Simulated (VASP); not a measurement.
# W18S36F (a cell with a defect) in VASP: single point with PBE

Aim: the single point of W18S36F (a cell with a defect) with PBE.

Program: VASP 6.6.1. These are calculated values, not measurements. Logs are shortened: lines on timing, memory, paths and dates and some standing lists are left out, and cuts for length are marked.

## 1. The cell of the first run

The cell holds a defect, 55 atoms: a = 9.381 Å, b = 9.381 Å, c = 12.165 Å, α = 90.00°, β = 90.00°, γ = 120.00°.

## 2. Single point, PBE, collinear spin

The input, INCAR:

```
  ALGO = Normal
  EDIFF = 1E-6
  ENCUT = 520
  GGA = PE
  GGA_COMPAT = F
  ISIF = 2
  ISMEAR = -1
  ISPIN = 2
  LASPH = T
  LCHARG = F
  LMAXMIX = 4
  LORBIT = 11
  LREAL = Auto
  LWAVE = F
  MAGMOM = 0.01 0.01 0.02 0.03 0.04 0.02 0.04 0.02 0 0 0.02 0.03 0.02 0.03 0.04 0.02 0.01 0.01 0 0.01 0.01 0 0.01 0 0 0 0 0 0 0 0 0 0 0.01 0 0.06 0.06 0 0.01 0 0 0 0 0 0 0 0 0 0 0.01 0 0.01 0.01 0 0.17
  NBANDS = 274
  NELM = 200
  NUPDOWN = 1.0
  PREC = Accurate
  SIGMA = 0.01
```

The input, KPOINTS:

```
k-points
0
Gamma
  1 1 1
```

The input, POSCAR:

```
W18S36F
1.0
    9.3812494600     -0.0000000900      0.0000000000
   -4.6906246600      8.1244004000      0.0000000000
    0.0000000000      0.0000000000     12.1647637100
W S F
18 36 1
Direct
    0.1182110739      0.2153123830      0.2536119134
    0.2155247901      0.1179812629      0.7461031070
    0.1184793227      0.5477684249      0.2549463412
    0.2115595281      0.4509232483      0.7396056524
    0.1179141591      0.8815246243      0.2548517237
    0.2144198618      0.7850183035      0.7455591589
    0.4512046611      0.2114469938      0.2600574968
    0.5479777737      0.1182499633      0.7448264690
    0.4531038697      0.5463352152      0.2574710101
    0.5466128516      0.4528253001      0.7422229659
    0.4516706585      0.8809596633      0.2549463412
    0.5485149174      0.7878787029      0.7396055702
    0.7852484092      0.2141907076      0.2541757550
    0.8817567427      0.1176806942      0.7449172229
    0.7879919854      0.5482343129      0.2600574968
    0.8811876027      0.4514602800      0.7448267156
    0.7841266553      0.8812279944      0.2536117489
    0.8814564448      0.7839132448      0.7461031892
    0.1022911578      0.2251501550      0.6152485308
    0.2318089493      0.1045576263      0.1266253120
    0.1048537310      0.2316618971      0.8731056561
    0.2254382769      0.1021136305      0.3844485690
    0.1011486336      0.5645198148      0.6146243510
    0.2315908347      0.4390629271      0.1267927628
    0.1034426962      0.5612006776      0.8731614730
    0.2283666071      0.4358560443      0.3836875184
    0.1036087895      0.8958290644      0.6174334479
    0.2292059187      0.7702332126      0.1255406218
    0.1038385288      0.8955995090      0.8755331590
    0.2289348807      0.7705042480      0.3832809343
    0.4360804476      0.2280869908      0.6160289816
    0.5614317156      0.1031491568      0.1265747561
    0.4392363541      0.2313783106      0.8729304780
    0.5647186186      0.1009957671      0.3850984788
    0.4361053171      0.5633330232      0.6111447930
    0.5685832629      0.4308559252      0.1380900641
    0.4310640127      0.5683746260      0.8614700828
    0.5635721957      0.4358667565      0.3885747486
    0.4349181242      0.8982891881      0.6146241866
    0.5603760592      0.7678481787      0.1267928450
    0.4382376714      0.8959953573      0.8731613908
    0.5635831682      0.7710724167      0.3836874362
    0.7707207102      0.2287175641      0.6164939311
    0.8958277423      0.1036114715      0.1241946030
    0.7704600777      0.2289776448      0.8742336681
    0.8960650101      0.1033741617      0.3822890531
    0.7713509047      0.5633576441      0.6160291460
    0.8962897246      0.4380072258      0.1265747561
    0.7680593276      0.5602019651      0.8729306424
    0.8984432159      0.4347203371      0.3850985610
    0.7742877429      0.8971467076      0.6152485308
    0.8948811601      0.7676298279      0.1266253120
    0.7677756029      0.8945839337      0.8731056561
    0.8973253150      0.7740008827      0.3844484868
    0.5003593759      0.4990800361      0.0004229429
```

Potentials or basis: VASP PAW PBE potentials, release 64 (W_sv, S, F).

On the command line:

```sh
> cat potpaw_PBE.64/W_sv/POTCAR potpaw_PBE.64/S/POTCAR potpaw_PBE.64/F/POTCAR > POTCAR
> mpirun -np 1 vasp_gam > vasp.out
```

OUTCAR:

```text
EDIFF = 1E-6
   ENCUT = 520
   GGA = PE
   ISIF = 2
   ISMEAR = -1
   ISPIN = 2
   LASPH = T
   LORBIT = 11
   LREAL = Auto
   NELM = 200
   NUPDOWN = 1.0
   PREC = Accurate

 ion  position               nearest neighbor table
   1  0.118  0.215  0.254-  24 2.38  46 2.39  20 2.39  26 2.39  22 2.40  44 2.40   3 3.12  13 3.12
                             9 3.12   5 3.13  17 3.13   7 3.14
   2  0.216  0.118  0.746-  33 2.38  27 2.39  21 2.39  31 2.39  19 2.40  29 2.40   8 3.12   6 3.12
                            10 3.12  14 3.13  18 3.13   4 3.14
   3  0.118  0.548  0.255-  24 2.38  48 2.39  26 2.39  50 2.39  30 2.39  28 2.40  15 3.10   1 3.12
                            11 3.13  13 3.13   5 3.13   9 3.15
   4  0.212  0.451  0.740-  37 2.32  23 2.37  19 2.38  35 2.40  25 2.41  21 2.41  16 3.10  14 3.11
                             6 3.12  10 3.13   2 3.14  12 3.16
   5  0.118  0.882  0.255-  30 2.39  54 2.39  22 2.39  52 2.39  20 2.39  28 2.40  15 3.11   7 3.11
                            17 3.13   1 3.13   3 3.13  11 3.13
   6  0.214  0.785  0.746-  27 2.38  25 2.39  41 2.39  29 2.39  39 2.40  23 2.40   2 3.12  18 3.12
                            12 3.12   4 3.12   8 3.13  16 3.13
   7  0.451  0.211  0.260-  36 2.32  34 2.37  22 2.38  38 2.40  32 2.41  20 2.41  11 3.10   5 3.11
                            13 3.12   9 3.13   1 3.14  15 3.16
   8  0.548  0.118  0.745-  33 2.38  41 2.39  31 2.39  39 2.39  43 2.39  45 2.40  12 3.10   2 3.12
                            16 3.13   6 3.13  14 3.13  10 3.15
   9  0.453  0.546  0.257-  36 2.37  42 2.39  26 2.39  38 2.40  40 2.40  24 2.40  17 3.12   1 3.12
[... 21 lines left out ...]
  21  0.105  0.232  0.873-   2 2.39  14 2.39   4 2.41
  22  0.225  0.102  0.384-   7 2.38   5 2.39   1 2.40
  23  0.101  0.565  0.615-   4 2.37  16 2.39   6 2.40
  24  0.232  0.439  0.127-   3 2.38   1 2.38   9 2.40
[... 9 lines left out ...]
  34  0.565  0.101  0.385-   7 2.37  11 2.39  13 2.40
  35  0.436  0.563  0.611-  10 2.40  12 2.40   4 2.40
  36  0.569  0.431  0.138-  55 2.01  15 2.32   7 2.32   9 2.37
  37  0.431  0.568  0.861-  55 2.03  12 2.32   4 2.32  10 2.37
  38  0.564  0.436  0.389-   9 2.40   7 2.40  15 2.40
  39  0.435  0.898  0.615-  12 2.37   8 2.39   6 2.40
  40  0.560  0.768  0.127-  11 2.38  17 2.38   9 2.40
  41  0.438  0.896  0.873-   8 2.39   6 2.39  12 2.41
  42  0.564  0.771  0.384-   9 2.39  11 2.39  17 2.39
  43  0.771  0.229  0.616-  14 2.39   8 2.39  16 2.39
[... 9 lines left out ...]
  53  0.768  0.895  0.873-  18 2.39  14 2.39  12 2.41
  54  0.897  0.774  0.384-  15 2.38   5 2.39  17 2.40
  55  0.500  0.499  0.000-  36 2.01  37 2.03

  LATTYP: Found a hexagonal cell.
 ALAT       =     9.3812494600
 C/A-ratio  =     1.2967103968

  Lattice vectors:

 A1 = (   9.3812494600,  -0.0000000900,   0.0000000000)
 A2 = (  -4.6906246600,   8.1244004000,   0.0000000000)
 A3 = (   0.0000000000,   0.0000000000,  12.1647637100)

Analysis of symmetry for initial positions (statically):
=====================================================================
 Subroutine PRICEL returns:
 Original cell was already a primitive cell.

 Routine SETGRP: Setting up the symmetry group for a
 hexagonal supercell.

 Subroutine GETGRP returns: Found  2 space group operations
 (whereof  1 operations were pure point group operations)
 out of a pool of 24 trial point group operations.

The static configuration has the point symmetry C_1 .
 The point group associated with its full space group is C_1h.

Analysis of symmetry for dynamics (positions and initial velocities):
=====================================================================
 Subroutine PRICEL returns:
 Original cell was already a primitive cell.

 Routine SETGRP: Setting up the symmetry group for a
 hexagonal supercell.

 Subroutine GETGRP returns: Found  2 space group operations
 (whereof  1 operations were pure point group operations)
 out of a pool of 24 trial point group operations.

The dynamic configuration has the point symmetry C_1 .
 The point group associated with its full space group is C_1h.

Analysis of structural, dynamic, and magnetic symmetry:
=====================================================================
 Subroutine PRICEL returns:
 Original cell was already a primitive cell.

 Routine SETGRP: Setting up the symmetry group for a
 hexagonal supercell.

[... 181 lines left out ...]
   ISPIN  =      2    spin polarized calculation?
   LNONCOLLINEAR =      F non collinear calculations
   LSORBIT =      F    spin-orbit coupling
   LASPH  =      T    aspherical Exc in radial PAW
   ENCUT  =  520.0 eV  38.22 Ry    6.18 a.u.  17.44 17.44 22.62*2*pi/ulx,y,z
   NELM   =    200;   NELMIN=  2; NELMDL= -5     # of ELM steps
   EDIFF  = 0.1E-05   stopping-criterion for ELM
   LREAL  =      T    real-space projection
   EDIFFG = 0.1E-04   stopping-criterion for IOM
   NSW    =      0    number of steps for IOM
   IBRION =     -1    ionic relax: 0-MD 1-quasi-New 2-CG
   NFREE  =      0    steps in history (QN), initial steepest desc. (CG)
   ISIF   =      2    stress and relaxation
   ISYM   =      2    0-nonsym 1-usesym 2-fastsym
   POTIM  = 0.5000    time-step for ionic-motion
   TEBEG  =    0.0;   TEEND  =   0.0 temperature during run
   PSTRESS=    0.0 pullay stress
   NELECT =     475.0000    total number of electrons
   NUPDOWN=       1.0000    fix difference up-down
   EMIN   =  10.00;   EMAX   =-10.00  energy-range for DOS
   EFERMI =   0.00;   METHOD = LEGACY
   ISMEAR =    -1;   SIGMA  =   0.01  broadening in eV -4-tet -1-fermi 0-gaus
   EFERMI_NEDOS =   21; number of points for ismear=-14 and -15
   IALGO  =     38    algorithm
   IMIX   =      4    mixing-type and parameters
     AMIX     =   0.40;   BMIX     =  1.00
     AMIX_MAG =   1.60;   BMIX_MAG =  1.00
  volume/ion in A,a.u.               =      16.86       113.76
  Fermi-wavevector in a.u.,A,eV,Ry     =   1.309948  2.475443 23.347114  1.715964
  Thomas-Fermi vector in A             =   2.440512
   LORBIT       =     11    0 simple, 1 ext, 2 COOP (PROOUT), +10 PAW based schemes
   GGA     = PE    functional components
   LHFCALC =     F    Hartree Fock is set to
   AEXX    =    0.0000 exact exchange contribution
   IVDW    =     0    specifies the selected vdW correction
   LEPSILON=     F    determine dielectric tensor
   LRPA    =     F    only Hartree local field effects (RPA)
 spin polarized calculation
  energy-cutoff  :      520.00
  volume of cell :      927.16
 maximum number of plane-waves:     12542
 NGX is ok and might be reduce to    70
   NGX = 35   NGY = 35   NGZ = 45

 number of electron     474.9999996 magnetization       0.9999558

 Free energy of the ion-electron system (eV)
  ---------------------------------------------------
  ext. energy  EPLUGINS =         0.00000000
  ---------------------------------------------------
  free energy    TOTEN  =      -423.50213178 eV

  energy without entropy =     -423.50213178  energy(sigma->0) =     -423.50213178

 E-fermi :   7.9983     XC(G=0): -11.1871

 val. band max:        8.1404614341   @ k =   0.0000   0.0000   0.0000
 cond. band min:       8.2934738518   @ k =   0.0000   0.0000   0.0000
 fundamental gap:      0.1530124177
 Fermi energy:         8.3876113166

 spin component 1

 k-point     1 :       0.0000    0.0000    0.0000
  band No.  band energies     occupation
      1     -66.5425      1.00000
      2     -66.5421      1.00000
      3     -66.5324      1.00000
      4     -66.5320      1.00000
      5     -66.5290      1.00000
      6     -66.5286      1.00000
[... 241 lines left out ...]
    248       9.7494      0.00000
    249       9.9249      0.00000
 Fermi energy:         7.9982554504

 spin component 2

 k-point     1 :       0.0000    0.0000    0.0000
  band No.  band energies     occupation
      1     -66.5316      1.00000
      2     -66.5314      1.00000
      3     -66.5217      1.00000
      4     -66.5217      1.00000
      5     -66.5216      1.00000
      6     -66.5214      1.00000
[... 241 lines left out ...]
    248       9.7719      0.00000
    249       9.9333      0.00000
 [bands above 249 left out]

------------------------ aborting loop because EDIFF is reached ----------------------------------------

  FORCE on cell =-STRESS in cart. coord.  units (eV):
  Direction    XX          YY          ZZ          XY          YZ          ZX
  --------------------------------------------------------------------------------------
  -------------------------------------------------------------------------------------
  Total       58.8150518     58.5825975     52.1822999     -0.2013114     -2.7541019      4.7702427
  in kB      101.6350225    101.2333312     90.1733326     -0.3478750     -4.7592104      8.2431914
  external PRESSURE =      97.6805621 kB  Pullay stress =       0.0000000 kB

 VOLUME and BASIS-vectors are now :
 -----------------------------------------------------------------------------
  energy-cutoff  :      520.00
  volume of cell :      927.16
      direct lattice vectors                 reciprocal lattice vectors
     9.381249460 -0.000000090  0.000000000     0.106595610  0.061543003  0.000000000
    -4.690624660  8.124400400  0.000000000     0.000000001  0.123086007  0.000000000
     0.000000000  0.000000000 12.164763710     0.000000000  0.000000000  0.082204638

 POSITION                                       TOTAL-FORCE (eV/Angst)
 -----------------------------------------------------------------------------------
      0.09902      1.74928      3.08513        -0.002361      0.000181     -0.000133
      1.46849      0.95853      9.07617         0.000012     -0.000116     -0.000184
     -1.45789      4.45029      3.10136        -0.000543     -0.001250     -0.003605
     -0.13042      3.66348      8.99713        -0.001052     -0.006706      0.002904
     -3.02872      7.16186      3.10021         0.000643     -0.000371     -0.002847
     -1.67070      6.37780      9.06955        -0.003912      0.002259     -0.001743
[... 47 lines left out ...]
      4.78748      6.28829      4.67673        -0.000221      0.002805      0.005099
      2.35300      4.05473      0.00515        -0.015639      0.009029     -0.045451
 -----------------------------------------------------------------------------------
    total drift:                                0.082727      0.133041      0.003887

  FREE ENERGIE OF THE ION-ELECTRON SYSTEM (eV)
  ---------------------------------------------------
  free  energy   TOTEN  =      -423.5021317796 eV

  energy  without entropy=     -423.5021317796  energy(sigma->0) =     -423.50213178

 total charge

# of ion       s       p       d       tot
------------------------------------------
    1        2.321   6.342   3.441  12.103
    2        2.321   6.342   3.441  12.103
    3        2.324   6.344   3.444  12.112
    4        2.324   6.348   3.461  12.133
    5        2.323   6.343   3.444  12.109
    6        2.320   6.342   3.442  12.104
[... 47 lines left out ...]
   54        1.360   2.384   0.000   3.744
   55        1.769   4.292   0.000   6.060
--------------------------------------------------
tot         92.591 204.035  62.044 358.669

 magnetization (x)

# of ion       s       p       d       tot
------------------------------------------
    1        0.001   0.000   0.014   0.016
    2        0.001   0.000   0.014   0.016
    3        0.000   0.000   0.020   0.020
    4        0.004   0.001   0.040   0.045
    5        0.000   0.000   0.042   0.043
    6        0.002   0.000   0.027   0.029
[... 47 lines left out ...]
   54        0.001   0.001   0.000   0.002
   55        0.001   0.148   0.000   0.149
--------------------------------------------------
tot          0.075   0.331   0.432   0.838
```

It took 37 min on 1 thread of Intel Xeon 8259CL, shared host; peak memory 1.3 GiB.

Results:

| Property | Result |
| --- | --- |
| Free energy | -423.5021 eV |
| Pressure | 9.8 GPa |
| Largest force | 0.049 eV/Å |
| Net moment | 1.00 μB per cell |
| Site moments | W +0.02, +0.04, +0.03, +0.05, -0.00 (each value once); S +0.00, +0.01, -0.00, +0.06 (each value once); F +0.15 μB |
| Valence electrons inside the program's atomic spheres | W 12.10, 12.11, 12.13 (each value once); S 3.74, 3.73, 3.72 (each value once); F 6.06 |

Forces on the atoms (eV/Å):
```
W   -0.002  0.000  0.000
W    0.000  0.000  0.000
W   -0.001 -0.001 -0.004
W   -0.001 -0.007  0.003
W    0.001  0.000 -0.003
W   -0.004  0.002 -0.002
W   -0.004 -0.009 -0.002
W    0.001  0.000  0.002
W   -0.002  0.001  0.001
W    0.002 -0.001 -0.003
W    0.001  0.001 -0.004
W    0.005  0.004  0.003
W    0.003 -0.002  0.000
W   -0.002  0.001  0.002
W    0.005  0.008 -0.002
W    0.001 -0.001  0.002
W   -0.001  0.002  0.000
W    0.000  0.000  0.000
S   -0.001 -0.002 -0.004
S    0.003  0.003 -0.004
S    0.001  0.001  0.003
S   -0.003 -0.001  0.005
S    0.000  0.000 -0.006
S    0.004 -0.001 -0.002
S   -0.001  0.001  0.003
S   -0.002  0.000  0.006
S    0.002 -0.001 -0.006
S    0.000  0.000 -0.006
S   -0.001  0.000  0.004
S    0.000  0.000  0.004
S   -0.001 -0.001 -0.004
S    0.000  0.002 -0.005
S   -0.002  0.002  0.001
S    0.001 -0.002  0.004
S    0.001  0.000  0.001
S    0.013 -0.008  0.047
S    0.004 -0.002  0.011
S   -0.001  0.001  0.002
S    0.000  0.000 -0.006
S    0.003 -0.003 -0.002
S   -0.001  0.000  0.003
S   -0.001  0.002  0.006
S    0.001  0.000 -0.005
S   -0.001  0.001 -0.004
S   -0.001  0.000  0.006
S   -0.001  0.001  0.006
S    0.000  0.001 -0.004
S   -0.002 -0.001 -0.005
S   -0.003  0.001  0.001
S    0.002  0.000  0.004
S    0.001  0.002 -0.004
S   -0.001 -0.004 -0.004
S   -0.001 -0.002  0.003
S    0.000  0.003  0.005
F   -0.016  0.009 -0.045
```

Caveat: the k points lie up to 0.77 Å⁻¹ apart; spin-orbit coupling is left out, which moves the levels of the heavy elements; the total moment is fixed, so each spin has its own Fermi level and the state may be an excited one.
